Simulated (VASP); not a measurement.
Input of a VASP 6.6.1 run:

INCAR

```
  PREC = Accurate
  ENCUT = 520
  EDIFF = 1E-6
  ISMEAR = 0
  SIGMA = 0.02
  LREAL = F
  LASPH = T
  NELM = 80
  ALGO = Normal
  ISIF = 2
  LWAVE = F
  LCHARG = F
  NBANDS = 21
```

The input KPOINTS:

```
Automatic mesh
0
Gamma
  8 8 6
```

File POSCAR:

```
AlGaN2
1.0
    2.9906750082      0.0000000000      0.0000000000
    0.0000000000      3.1032418286      0.0000000000
    0.0000000000      0.0000000000      4.4869246474
Al Ga N
1 1 2
Direct
    0.5000000000      0.5000000000      0.5025341084
    0.0000000000      0.0000000000      0.0031166041
    0.5000000000      0.0000000000      0.7377996916
    0.0000000000      0.5000000000      0.2565495958
```

Potentials or basis: VASP PAW LDA potentials, release 64 (Al, Ga_d, N).

Run with:

```bash
$ cat potpaw_LDA.64/Al/POTCAR potpaw_LDA.64/Ga_d/POTCAR potpaw_LDA.64/N/POTCAR > POTCAR
$ mpirun -np 1 vasp_std > vasp.out
```

Q: Estimate the pressure.

A: 5.5 GPa.

Q: What does it give for the largest force?

A: 0.040 eV/Å.

Q: Predict the band gap on the k mesh.

A: 2.90 eV (least direct gap 2.94 eV).

Forces on the atoms (eV/Å):
```
Al   0.000  0.000  0.010
Ga   0.000  0.000  0.007
N    0.000  0.000 -0.040
N    0.000  0.000  0.023
```

Caveat: the cell differs from its parent crystal (uniaxial strain along a: -4.0 %, then relaxed in part); the stress differs along the axes, from 1 to 15 GPa. A k mesh can miss the band edges.

The LDA single point behind this (4 atoms in its input) took 1.7 min of wall time on one MPI rank of Intel Xeon 8259CL. The host was shared with other jobs, which can slow a run.
